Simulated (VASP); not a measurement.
A run of VASP 6.6.1 is set up as follows.

The input INCAR:

```
ALGO = Normal ; EDIFF = 1E-8
ENCUT = 400 ; GGA = PS
GGA_COMPAT = F ; ISIF = 2
ISMEAR = -1 ; LASPH = T
LCHARG = F ; LEFG = T
LREAL = F ; LWAVE = F
NBANDS = 21 ; NELM = 120
PREC = Accurate ; SIGMA = 0.05
```

KPOINTS

```
k-points
0
Gamma
  12 12 7
```

The input POSCAR:

```
Ru
1.0
    2.7058000000      0.0000000000      0.0000000000
   -1.3529000000      2.3432915376      0.0000000000
    0.0000000000      0.0000000000      4.2819000000
Ru
2
Direct
    0.3333333333      0.6666666667      0.2500000000
    0.6666666667      0.3333333333      0.7500000000
```

Potentials or basis: VASP PAW PBE potentials, release 64 (Ru_pv).

Command:

```sh
$ cat potpaw_PBE.64/Ru_pv/POTCAR > POTCAR
$ mpirun -np 1 vasp_std > vasp.out
```

Q: Predict the band gap on the k mesh.

A: Zero (bands 14 and 15 overlap by 2.98 eV).

Q: What does it give for the pressure?

A: -7.3 GPa.

Stress tensor (GPa, compression positive):
```
-7.22  0.00  0.00
 0.00 -7.22  0.00
 0.00  0.00 -7.41
```

Caveat: the cell stands under tension; without QUAD_EFG the Cq values of the log hold for a quadrupole moment of 1 mb, not for the nuclei; the PAW data sets were made with another functional, which shifts forces and pressure a little.

Run time: the VASP run behind this (2 atoms in its input) took 20 s of wall time on one MPI rank of Intel Xeon 8481C. The host was shared with other jobs.
